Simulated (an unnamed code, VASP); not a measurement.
# GeSO in VASP and in the unnamed code

```
CELL_PARAMETERS angstrom
3.22130 0.00000 0.00000
-1.61065 2.78973 0.00000
0.00000 0.00000 28.65269
ATOMIC_POSITIONS crystal
Ge 0.00000 0.00000 0.32001
O 0.33333 0.66667 0.35096
S 0.66667 0.33333 0.27135
```

Change from the starting cell: hydrostatic strain +2.0%.

Alike in both runs: task single point; functional PBE; k mesh 12 × 12 × 1; occupations fermi-dirac, width 0.02 eV; no spin polarisation.

|  | VASP | unnamed code |
| --- | --- | --- |
| version | VASP 6.6.1 | unnamed code |
| potentials or method | VASP PAW PBE potentials, release 64 (Ge_d, O, S) | plane waves, PAW |
| plane-wave cutoff (eV) | 520 | 420 |
| valence electrons in the cell | 26 | 26 |

The unnamed code gave:

| Quantity | Value |
| --- | --- |
| gap on the k mesh at the Fermi level (eV) | 0.83 |
| rms of the force components (eV/Å) | 0.195 |

Question: Which values does VASP return?

Answer: gap on the k mesh at the Fermi level (eV): 0.82; rms of the force components (eV/Å): 0.194.

Atom by atom the forces differ by 0.021 eV/Å (rms over components). With one functional, cell and mesh, what is left measures potentials, basis and numerics. The unnamed code's warnings: xc potential rough in thin density.

Cost of the runs:

|  | VASP | unnamed code |
| --- | --- | --- |
| wall time | not given | 15 s |
| run on | 1 core | 4 threads |
| processor | Intel Xeon 6975P-C (Granite Rapids) | Intel Xeon at 2.5 GHz (Skylake/Cascade Lake) |
| launch command | `mpirun -np 1 vasp_std > vasp.out` | `dft run input.yaml --threads 4 --pin off --max-ram 5529MiB --backend cpu --events-out ev --progress --plain --runs-dir out` |

Each time is that of a single run on a shared host, so it is rough. A run may also have computed things that aren't shown. The unnamed code was a development build.
